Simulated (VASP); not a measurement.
Here is a VASP 6.6.1 calculation.

Contents of INCAR:

```
ALGO = Normal ; EDIFF = 1E-6
ENCUT = 520 ; GGA = PS
ISIF = 2 ; ISMEAR = -1
ISYM = 0 ; LASPH = True
LCHARG = False ; LREAL = Auto
LWAVE = False ; NBANDS = 266
NELM = 100 ; PREC = Accurate
SIGMA = 0.05
```

File KPOINTS:

```
Automatic mesh
0
Gamma
  1 1 1
  0.25 0.25 0.25
```

File POSCAR:

```
Si11Ge5
1.0
   11.0031036341      0.0000000000      0.0000000000
    0.0000000000     11.0031036341      0.0000000000
    0.0000000000      0.0000000000     11.0031036341
Ge Si
20 44
Direct
    0.0030280000      0.0039070000      0.0044090000
    0.0025520000      0.9977950000      0.4961280000
    0.4998740000      0.4994450000      0.9997050000
    0.1294690000      0.1273300000      0.6222660000
    0.2530530000      0.7478210000      0.0033460000
    0.7445150000      0.2514250000      0.4987700000
    0.7452310000      0.7497360000      0.9998840000
    0.8742240000      0.3803090000      0.6231660000
    0.8766810000      0.8725640000      0.1278560000
    0.8709880000      0.8716080000      0.6209180000
    0.2577470000      0.0011720000      0.7500710000
    0.7448100000      0.9999160000      0.2498870000
    0.7437660000      0.9998230000      0.7496550000
    0.8764390000      0.1284370000      0.3714300000
    0.8718470000      0.1276520000      0.8776980000
    0.8735020000      0.6202620000      0.8752590000
    0.0010020000      0.2529600000      0.7503780000
    0.0017160000      0.7462440000      0.7470030000
    0.1295600000      0.3786660000      0.8790810000
    0.1267530000      0.8754950000      0.8751210000
    0.0000650000      0.5002000000      0.0048290000
    0.0021020000      0.5024120000      0.4969070000
    0.4993900000      0.0014130000      0.0006240000
    0.4983450000      0.9990590000      0.4989310000
    0.4987040000      0.5008760000      0.4988380000
    0.1299450000      0.1288340000      0.1287150000
    0.1249520000      0.6225650000      0.1286080000
    0.1288430000      0.6232290000      0.6209050000
    0.6222360000      0.1280150000      0.1233640000
    0.6185040000      0.1251830000      0.6240750000
    0.6239460000      0.6250720000      0.1291980000
    0.6234130000      0.6242310000      0.6241690000
    0.2537750000      0.2496280000      0.0028430000
    0.2533660000      0.2535910000      0.4964970000
    0.2516580000      0.7494730000      0.4984370000
    0.7472310000      0.2538940000      0.0024360000
    0.7457850000      0.7455980000      0.4962590000
    0.3741160000      0.3745300000      0.1274890000
    0.3762060000      0.3760620000      0.6241540000
    0.3778820000      0.8777730000      0.1276130000
    0.3774210000      0.8727090000      0.6220040000
    0.8747130000      0.3761170000      0.1261080000
    0.2518710000      0.0005740000      0.2507970000
    0.2506330000      0.4995430000      0.2509690000
    0.2528730000      0.5016340000      0.7472430000
    0.7500610000      0.5002780000      0.2504310000
    0.7452830000      0.4998300000      0.7488190000
    0.3761740000      0.1257200000      0.3747500000
    0.3786930000      0.1285520000      0.8781060000
    0.3748200000      0.6253300000      0.3746320000
    0.3761280000      0.6252290000      0.8713450000
    0.8752340000      0.6245650000      0.3746300000
    0.0031680000      0.2543450000      0.2479100000
    0.0023190000      0.7468690000      0.2527600000
    0.4988730000      0.2502540000      0.2495340000
    0.4989850000      0.2511720000      0.7497840000
    0.4988490000      0.7499470000      0.2510980000
    0.4995790000      0.7492400000      0.7474740000
    0.1263440000      0.3769460000      0.3744900000
    0.1290510000      0.8723230000      0.3721620000
    0.6214880000      0.3780610000      0.3722800000
    0.6253670000      0.3739090000      0.8732230000
    0.6216470000      0.8731940000      0.3766500000
    0.6182340000      0.8747590000      0.8749560000
```

Potentials or basis: VASP PAW PBE potentials, release 64 (Ge_d, Si).

The run is started by

```console
$ cat potpaw_PBE.64/Ge_d/POTCAR potpaw_PBE.64/Si/POTCAR > POTCAR
$ mpirun -np 1 vasp_std > vasp.out
```

Predict the largest force.

0.069 eV/Å.

Predict the pressure.

0.0 GPa.

Stress tensor (GPa, compression positive):
```
 0.03 -0.05 -0.06
-0.05  0.02 -0.05
-0.06 -0.05  0.02
```

Caveat: the PAW data sets were made with another functional, which shifts forces and pressure a little.

Run time: the PBEsol single point behind this (64 atoms in its input) needed 27 min on one MPI rank of Intel Xeon 6975P-C (Granite Rapids). The host was shared with other jobs.
